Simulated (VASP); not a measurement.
# As in VASP: single point with PBE+D3(BJ)

Aim: the single point of As with PBE+D3(BJ).

All numbers are computed with VASP 6.6.1; they aren't measurements. Logs are shortened: lines on timing, memory, paths and dates and some standing lists are left out, and cuts for length are marked.

### 1 The cell of the first run

The cell holds a slab with vacuum, 4 atoms: a = 3.572 Å, b = 3.572 Å, c = 20.295 Å, α = 90.00°, β = 90.00°, γ = 120.00°.

### 2 Single point, PBE+D3(BJ) (layers slid over each other)

The input, INCAR:

```
ALGO = Normal
DIPOL = 0.5 0.5 0.371
EDIFF = 1E-6
ENCUT = 400
GGA = PE
GGA_COMPAT = False
IDIPOL = 3
ISIF = 2
ISMEAR = 0
IVDW = 12
LASPH = True
LCHARG = False
LDIPOL = True
LREAL = False
LWAVE = False
NBANDS = 38
NELM = 120
NELMDL = -8
PREC = Accurate
SIGMA = 0.05
```

The input, KPOINTS:

```
k-points
0
Gamma
  9 9 1
```

The input, POSCAR:

```
As
1.0
    3.5716242608      0.0000000000      0.0000000000
   -1.7858121304      3.0931173426      0.0000000000
    0.0000000000      0.0000000000     20.2951239197
As
4
Direct
    0.3333333333      0.6666666667      0.2217281362
    0.6666666667      0.3333333333      0.2905900936
    0.6666666667      0.6666666667      0.4517125392
    0.3333333333      1.0000000000      0.5205744967
```

Potentials or basis: VASP PAW PBE potentials, release 64 (As_d).

Launch:

```bash
$ cat potpaw_PBE.64/As_d/POTCAR > POTCAR
$ mpirun -np 1 vasp_std > vasp.out
```

OUTCAR:

```text
EDIFF = 1E-6
   ENCUT = 400
   GGA = PE
   ISIF = 2
   ISMEAR = 0
   IVDW = 12
   LASPH = True
   LREAL = False
   NELM = 120
   NELMDL = -8
   PREC = Accurate
 IVDW          = 12

 ion  position               nearest neighbor table
   1  0.333  0.667  0.222-   2 2.49   2 2.49   2 2.49
   2  0.667  0.333  0.291-   1 2.49   1 2.49   1 2.49
   3  0.667  0.667  0.452-   4 2.49   4 2.49   4 2.49
   4  0.333  0.000  0.521-   3 2.49   3 2.49   3 2.49

  LATTYP: Found a hexagonal cell.
 ALAT       =     3.5716242608
 C/A-ratio  =     5.6823233458

  Lattice vectors:

 A1 = (   3.5716242608,   0.0000000000,   0.0000000000)
 A2 = (  -1.7858121304,   3.0931173426,   0.0000000000)
 A3 = (   0.0000000000,   0.0000000000,  20.2951239197)

Analysis of symmetry for initial positions (statically):
=====================================================================
 Subroutine PRICEL returns:
 Original cell was already a primitive cell.

 Routine SETGRP: Setting up the symmetry group for a
 hexagonal supercell.

 Subroutine GETGRP returns: Found  2 space group operations
 (whereof  1 operations were pure point group operations)
 out of a pool of 24 trial point group operations.

The static configuration has the point symmetry C_1 .
 The point group associated with its full space group is C_2 .

Analysis of symmetry for dynamics (positions and initial velocities):
=====================================================================
 Subroutine PRICEL returns:
 Original cell was already a primitive cell.

 Routine SETGRP: Setting up the symmetry group for a
 hexagonal supercell.

 Subroutine GETGRP returns: Found  2 space group operations
 (whereof  1 operations were pure point group operations)
 out of a pool of 24 trial point group operations.

The dynamic configuration has the point symmetry C_1 .
 The point group associated with its full space group is C_2 .

 Subroutine INISYM returns: Found  2 space group operations
 (whereof  1 operations are pure point group operations),
 and found     1 'primitive' translations

----------------------------------------------------------------------------------------

                                     Primitive cell

  volume of cell :     224.2094

  direct lattice vectors                    reciprocal lattice vectors
     3.571624261  0.000000000  0.000000000     0.279984659  0.161649218  0.000000000
    -1.785812130  3.093117343  0.000000000     0.000000000  0.323298436  0.000000000
     0.000000000  0.000000000 20.295123920     0.000000000  0.000000000  0.049272919

  length of vectors
     3.571624261  3.571624261 20.295123920     0.323298436  0.323298436  0.049272919

  position of ions in fractional coordinates (direct lattice)
     0.333333333  0.666666667  0.221728136
     0.666666667  0.333333333  0.290590094
     0.666666667  0.666666667  0.451712539
     0.333333333  0.000000000  0.520574497

  ion indices of the primitive-cell ions
   primitive index   ion index
                 1           1
                 2           2
                 3           3
                 4           4

----------------------------------------------------------------------------------------

 KPOINTS: k-points

Automatic generation of k-mesh.
 Grid dimensions read from file:
 generate k-points for:    9    9    1

 Generating k-lattice:

  Cartesian coordinates                     Fractional coordinates (reciprocal lattice)
     0.031109407  0.017961024  0.000000000     0.111111111 -0.000000000  0.000000000
     0.000000000  0.035922048  0.000000000     0.000000000  0.111111111  0.000000000
     0.000000000  0.000000000  0.049272919     0.000000000  0.000000000  1.000000000

  Length of vectors
     0.035922048  0.035922048  0.049272919

  Shift w.r.t. Gamma in fractional coordinates (k-lattice)
     0.000000000  0.000000000  0.000000000

 Subroutine IBZKPT returns following result:
 ===========================================

 Found     25 irreducible k-points:

 Following reciprocal coordinates:
            Coordinates               Weight
  0.000000  0.000000  0.000000      1.000000
  0.111111  0.000000  0.000000      2.000000
  0.000000  0.111111  0.000000      4.000000
  0.222222  0.000000  0.000000      2.000000
  0.000000  0.222222  0.000000      4.000000
  0.333333  0.000000  0.000000      2.000000
[... 16 lines left out ...]
 -0.222222 -0.444444  0.000000      4.000000
  0.444444  0.333333  0.000000      4.000000
   k-points           NKPTS =     25   k-points in BZ     NKDIM =     25   number of bands    NBANDS=     38
   number of dos      NEDOS =    301   number of ions     NIONS =      4
   total plane-waves  NPLWV =  80640
   dimension x,y,z NGX =    24 NGY =   24 NGZ =  140
   dimension x,y,z NGXF=    48 NGYF=   48 NGZF=  280
   ions per type =               4
   NGX,Y,Z   is equivalent  to a cutoff of  11.17, 11.17, 11.47 a.u.
   NGXF,Y,Z  is equivalent  to a cutoff of  22.34, 22.34, 22.94 a.u.
 SYSTEM =  unknown system
   PREC   = accura    normal or accurate (medium, high low for compatibility)
   ISTART =      0    job   : 0-new  1-cont  2-samecut
   ICHARG =      2    charge: 1-file 2-atom 10-const
   ISPIN  =      1    spin polarized calculation?
   LNONCOLLINEAR =      F non collinear calculations
   LSORBIT =      F    spin-orbit coupling
   LASPH  =      T    aspherical Exc in radial PAW
   ENCUT  =  400.0 eV  29.40 Ry    5.42 a.u.   5.82  5.82 33.10*2*pi/ulx,y,z
   NELM   =    120;   NELMIN=  2; NELMDL= -8     # of ELM steps
   EDIFF  = 0.1E-05   stopping-criterion for ELM
   LREAL  =      F    real-space projection
   EDIFFG = 0.1E-04   stopping-criterion for IOM
   NSW    =      0    number of steps for IOM
   IBRION =     -1    ionic relax: 0-MD 1-quasi-New 2-CG
   NFREE  =      0    steps in history (QN), initial steepest desc. (CG)
   ISIF   =      2    stress and relaxation
   ISYM   =      2    0-nonsym 1-usesym 2-fastsym
   POTIM  = 0.5000    time-step for ionic-motion
   TEBEG  =    0.0;   TEEND  =   0.0 temperature during run
   PSTRESS=    0.0 pullay stress
   NELECT =      60.0000    total number of electrons
   NUPDOWN=      -1.0000    fix difference up-down
   EMIN   =  10.00;   EMAX   =-10.00  energy-range for DOS
   EFERMI =   0.00;   METHOD = LEGACY
   ISMEAR =     0;   SIGMA  =   0.05  broadening in eV -4-tet -1-fermi 0-gaus
   EFERMI_NEDOS =   21; number of points for ismear=-14 and -15
   IALGO  =     38    algorithm
   IMIX   =      4    mixing-type and parameters
     AMIX     =   0.40;   BMIX     =  1.00
     AMIX_MAG =   1.60;   BMIX_MAG =  1.00
  volume/ion in A,a.u.               =      56.05       378.26
  Fermi-wavevector in a.u.,A,eV,Ry     =   1.054971  1.993607 15.142799  1.112964
  Thomas-Fermi vector in A             =   2.190152
   LORBIT       =      0    0 simple, 1 ext, 2 COOP (PROOUT), +10 PAW based schemes
   GGA     = PE    functional components
   LHFCALC =     F    Hartree Fock is set to
   AEXX    =    0.0000 exact exchange contribution
   IVDW    =    12    specifies the selected vdW correction
   LEPSILON=     F    determine dielectric tensor
   LRPA    =     F    only Hartree local field effects (RPA)
 non-spin polarized calculation
 Gauss-broadening in eV      SIGMA  =   0.05
  energy-cutoff  :      400.00
  volume of cell :      224.21
 maximum number of plane-waves:      4097
   NGX = 11   NGY = 11   NGZ = 67

 dipolmoment           0.000000      0.000000     -0.000000 electrons x Angstroem

 number of electron      60.0000033 magnetization

 dipolmoment           0.000000      0.000000      0.000004 electrons x Angstroem

 Free energy of the ion-electron system (eV)
  ---------------------------------------------------
  ext. energy  EPLUGINS =         0.00000000
  ---------------------------------------------------
  free energy    TOTEN  =       -18.64068406 eV

  energy without entropy =      -18.64068406  energy(sigma->0) =      -18.64068406

 E-fermi :  -1.6139     XC(G=0):  -4.9200

 val. band max:       -1.8701832269   @ k =   0.1111   0.0000   0.0000
 cond. band min:      -0.9667579061   @ k =   0.3333   0.0000   0.0000
 fundamental gap:      0.9034253207
 Fermi energy:        -1.6138839441

 k-point     1 :       0.0000    0.0000    0.0000
  band No.  band energies     occupation
      1     -37.3609      2.00000
      2     -37.3608      2.00000
      3     -37.3601      2.00000
      4     -37.3599      2.00000
      5     -37.3200      2.00000
      6     -37.3198      2.00000
[... 30 lines left out ...]
     37       2.6348      0.00000
     38       2.8978      0.00000

 k-point     2 :       0.1111    0.0000    0.0000
  band No.  band energies     occupation
      1     -37.3600      2.00000
      2     -37.3597      2.00000
      3     -37.3570      2.00000
      4     -37.3568      2.00000
      5     -37.3184      2.00000
      6     -37.3182      2.00000
[... 30 lines left out ...]
     37       2.8584      0.00000
     38       3.1104      0.00000

 k-point     3 :       0.0000    0.1111    0.0000
  band No.  band energies     occupation
      1     -37.3604      2.00000
      2     -37.3600      2.00000
      3     -37.3568      2.00000
      4     -37.3562      2.00000
      5     -37.3190      2.00000
      6     -37.3180      2.00000
[... 30 lines left out ...]
     37       2.8592      0.00000
     38       3.1129      0.00000

 k-point     4 :       0.2222    0.0000    0.0000
  band No.  band energies     occupation
      1     -37.3588      2.00000
      2     -37.3586      2.00000
      3     -37.3470      2.00000
      4     -37.3469      2.00000
      5     -37.3154      2.00000
      6     -37.3153      2.00000
[... 30 lines left out ...]
     37       3.3812      0.00000
     38       3.6915      0.00000
[... 703 lines left out ...]
      4     -37.3155      2.00000
      5     -37.2989      2.00000
      6     -37.2983      2.00000
[... 30 lines left out ...]
     37       5.1102      0.00000
     38       5.3704      0.00000

 k-point    23 :      -0.2222   -0.4444    0.0000
  band No.  band energies     occupation
      1     -37.3576      2.00000
      2     -37.3575      2.00000
      3     -37.3156      2.00000
      4     -37.3155      2.00000
      5     -37.2997      2.00000
      6     -37.2986      2.00000
[... 30 lines left out ...]
     37       5.1396      0.00000
     38       5.5993      0.00000

 k-point    24 :       0.4444    0.3333    0.0000
  band No.  band energies     occupation
      1     -37.3576      2.00000
      2     -37.3573      2.00000
      3     -37.3157      2.00000
      4     -37.3156      2.00000
      5     -37.2988      2.00000
      6     -37.2984      2.00000
[... 30 lines left out ...]
     37       5.1429      0.00000
     38       5.4689      0.00000

 [... further k-points ...]

------------------------ aborting loop because EDIFF is reached ----------------------------------------

 vacuum level on the upper side and lower side of the slab       (xc-potential included)        -0.131        -0.131

 Edisp (eV)   -1.09148

 E8    (eV) :    -0.4766

  FORCE on cell =-STRESS in cart. coord.  units (eV):
  Direction    XX          YY          ZZ          XY          YZ          ZX
  --------------------------------------------------------------------------------------
  -------------------------------------------------------------------------------------
  Total       0.01868     0.18940     0.01390    -0.14785     0.41762    -0.24111
  in kB       0.13347     1.35344     0.09933    -1.05652     2.98426    -1.72296
  external pressure =        0.53 kB  Pullay stress =        0.00 kB

 VOLUME and BASIS-vectors are now :
 -----------------------------------------------------------------------------
  energy-cutoff  :      400.00
  volume of cell :      224.21
      direct lattice vectors                 reciprocal lattice vectors
     3.571624261  0.000000000  0.000000000     0.279984659  0.161649218  0.000000000
    -1.785812130  3.093117343  0.000000000     0.000000000  0.323298436  0.000000000
     0.000000000  0.000000000 20.295123920     0.000000000  0.000000000  0.049272919

 POSITION                                       TOTAL-FORCE (eV/Angst)
 -----------------------------------------------------------------------------------
     -0.00000      2.06208      4.50000         0.014355     -0.033310     -0.016002
      1.78581      1.03104      5.89756         0.044037     -0.067828     -0.013837
      1.19054      2.06208      9.16756        -0.036722      0.072051      0.013837
      1.19054      0.00000     10.56512        -0.021670      0.029086      0.016002
 -----------------------------------------------------------------------------------
    total drift:                               -0.000001     -0.000001      0.000557

  FREE ENERGIE OF THE ION-ELECTRON SYSTEM (eV)
  ---------------------------------------------------
  free  energy   TOTEN  =       -19.7321607394 eV

  energy  without entropy=      -19.7321607394  energy(sigma->0) =      -19.73216074

 vacuum level on the upper side and lower side of the slab         3.012         3.012
```

Run time: 4.6 min. Hardware: 1 thread of Intel Xeon Platinum 8175M at 2.50GHz (Skylake/Cascade Lake), shared host; peak memory 0.32 GiB.

What came out:

```yaml
Free_energy: -19.7322 eV
Largest_force: 0.082 eV/Å
Band_gap_on_the_k_mesh: 0.90 eV (least direct gap 1.46 eV)
Dispersion_energy_per_atom: -0.273 eV
```

Forces in eV/Å, atoms in the order of the input:
```
As   0.014 -0.033 -0.016
As   0.044 -0.068 -0.014
As  -0.037  0.072  0.014
As  -0.022  0.029  0.016
```

Caveat: the cell differs from its parent crystal (layers slid over each other).
